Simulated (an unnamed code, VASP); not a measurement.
One calculation of CsI, two programs

The input INCAR:

```
  PREC = Accurate
  ENCUT = 500
  EDIFF = 1E-6
  ISMEAR = 0
  SIGMA = 0.02
  LREAL = F
  LASPH = T
  NELM = 120
  ALGO = Normal
  ISIF = 2
  LWAVE = F
  LCHARG = F
  GGA = PS
  NBANDS = 15
  GGA_COMPAT = F
```

The input KPOINTS:

```
Automatic mesh
0
Gamma
  6 6 6
```

Contents of POSCAR:

```
CsI
1.0
    4.4660499320      0.0000000000      0.0000000000
    0.0000000000      4.4660499320      0.0000000000
    0.0000000000      0.0000000000      4.4660499320
Cs I
1 1
Direct
    0.0000000000      0.0000000000      0.0000000000
    0.5000000000      0.5000000000      0.5000000000
```

Input for the unnamed code:

```yaml
crystal:
  lattice:
    - [4.466049932, 0.0, 0.0]
    - [0.0, 4.466049932, 0.0]
    - [0.0, 0.0, 4.466049932]
  atoms:
    - { symbol: Cs, position: [0.0, 0.0, 0.0] }
    - { symbol: I, position: [0.5, 0.5, 0.5] }
basis:
  ecutwfc: 420
kpoints:
  mp_grid: { grid: [6, 6, 6] }
hamiltonian:
  xc: pbesol
scf:
  occupations: { method: gaussian, width: 0.02 }
output:
  forces: true
  stress: true
  eigenvalues: true
```

Alike in both runs: task single point; functional PBEsol; k mesh 6 × 6 × 6; occupations gaussian, width 0.02 eV; no spin polarisation.

|  | VASP | unnamed code |
| --- | --- | --- |
| version | VASP 6.6.1 | unnamed code |
| potentials or method | VASP PAW PBE potentials, release 64 (Cs_sv, I), cutoff 500 eV | scalar-relativistic, plane waves, PAW |
| valence electrons in the cell | 16 | 26 |

|  | VASP | unnamed code | unnamed code less VASP |
| --- | --- | --- | --- |
| gap on the k mesh at the Fermi level (eV) | 3.93 | 3.94 | +0.015 |
| least direct gap on the mesh (eV) | 4.00 | 4.01 | +0.011 |
| pressure (GPa) | 0.4 | 0.4 | -0.07 |

VASP's potentials were made for PBE, not for PBEsol. With one functional, cell and mesh, what is left measures potentials, basis and numerics. VASP's potentials hold 16 valence electrons a cell and the unnamed code's 26, so a difference there can come from the potentials and not from the codes.

Neither program's run includes spin-orbit coupling.

Time and hardware:

- unnamed code: 2.7 s of wall time on 1 thread (processor not recorded), started by `dft run input.yaml --threads 1 --pin off --max-ram 1331MiB --backend cpu --events-out ev --progress --plain --runs-dir out`.

Each time is that of a single run on a shared host, so it is rough. A time includes anything else that the run computed. The unnamed code was a development build.
